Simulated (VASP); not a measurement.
Wanted: the native input for a VASP 6.6.1 run.

```
Task                   : single point
Functional             : PBE
Potentials or basis    : VASP PAW PBE potentials, release 64 (W_sv, S)
Cutoff                 : 520 eV
k mesh                 : 2 × 2 × 2
Occupations            : gaussian, width 0.05 eV
Spin                   : no spin polarisation
Dipole correction      : no
Further INCAR settings : LREAL = Auto; ALGO = Normal; EDIFF = 1e-07; NBANDS = 180
```

The structure of WS2 lies in POSCAR:

```
WS2
1.0
   -3.1829540000     -5.5130380000      0.0000000000
    3.1829540000     -5.5130380000      0.0000000000
   -1.5914770000     -2.7565190000     28.5322180000
W S
12 24
Direct
    0.8370230000      0.6666670000      0.6592870000
    0.3370230000      0.6666670000      0.6592870000
    0.8370230000      0.1666670000      0.6592870000
    0.3370230000      0.1666670000      0.6592870000
    0.8905660000      0.3333340000      0.8855340000
    0.3905660000      0.3333340000      0.8855340000
    0.8905660000      0.8333340000      0.8855340000
    0.3905660000      0.8333340000      0.8855340000
    0.6161520000      0.3333340000      0.4343620000
    0.1161520000      0.3333340000      0.4343620000
    0.6161520000      0.8333340000      0.4343620000
    0.1161520000      0.8333340000      0.4343620000
    0.6965740000      0.6666660000      0.9401860000
    0.1965740000      0.6666660000      0.9401860000
    0.6965740000      0.1666660000      0.9401860000
    0.1965740000      0.1666660000      0.9401860000
    0.9221510000      0.6666670000      0.4890310000
    0.4221510000      0.6666670000      0.4890310000
    0.9221510000      0.1666670000      0.4890310000
    0.4221510000      0.1666670000      0.4890310000
    0.9763570000      0.3333340000      0.7139520000
    0.4763570000      0.3333340000      0.7139520000
    0.9763570000      0.8333340000      0.7139520000
    0.4763570000      0.8333340000      0.7139520000
    0.7512430000      0.6666660000      0.8308480000
    0.2512430000      0.6666660000      0.8308480000
    0.7512430000      0.1666660000      0.8308480000
    0.2512430000      0.1666660000      0.8308480000
    0.9768120000      0.6666660000      0.3797100000
    0.4768120000      0.6666660000      0.3797100000
    0.9768120000      0.1666660000      0.3797100000
    0.4768120000      0.1666660000      0.3797100000
    0.5310210000      0.3333330000      0.6046250000
    0.0310210000      0.3333330000      0.6046250000
    0.5310210000      0.8333330000      0.6046250000
    0.0310210000      0.8333330000      0.6046250000
```

The input as run:

INCAR

```
PREC = Accurate ; ENCUT = 520
EDIFF = 1E-7 ; ISMEAR = 0
SIGMA = 0.05 ; LREAL = Auto
LASPH = True ; NELM = 100
ALGO = Normal ; ISIF = 2
LWAVE = False ; LCHARG = False
GGA = PE ; NBANDS = 180
LUSENCCL = False
```

KPOINTS

```
Automatic mesh
0
Gamma
  2 2 2
```

Potentials or basis: VASP PAW PBE potentials, release 64 (W_sv, S).

Command:

```bash
$ cat potpaw_PBE.64/W_sv/POTCAR potpaw_PBE.64/S/POTCAR > POTCAR
$ mpirun -np 1 vasp_std > vasp.out
```

It gave:

The largest force is 0.211 eV/Å and the band gap on the k mesh is 1.70 eV.

Caveat: the k points lie up to 0.57 Å⁻¹ apart; there is no dipole correction, which matters where the two faces differ; spin-orbit coupling is left out, which moves the levels of the heavy elements.

It took 5.5 min on 1 × NVIDIA H100 80GB with 1 thread of AMD EPYC 7R13 Processor (Zen 3) (shared host), peak memory 2.1 GiB.
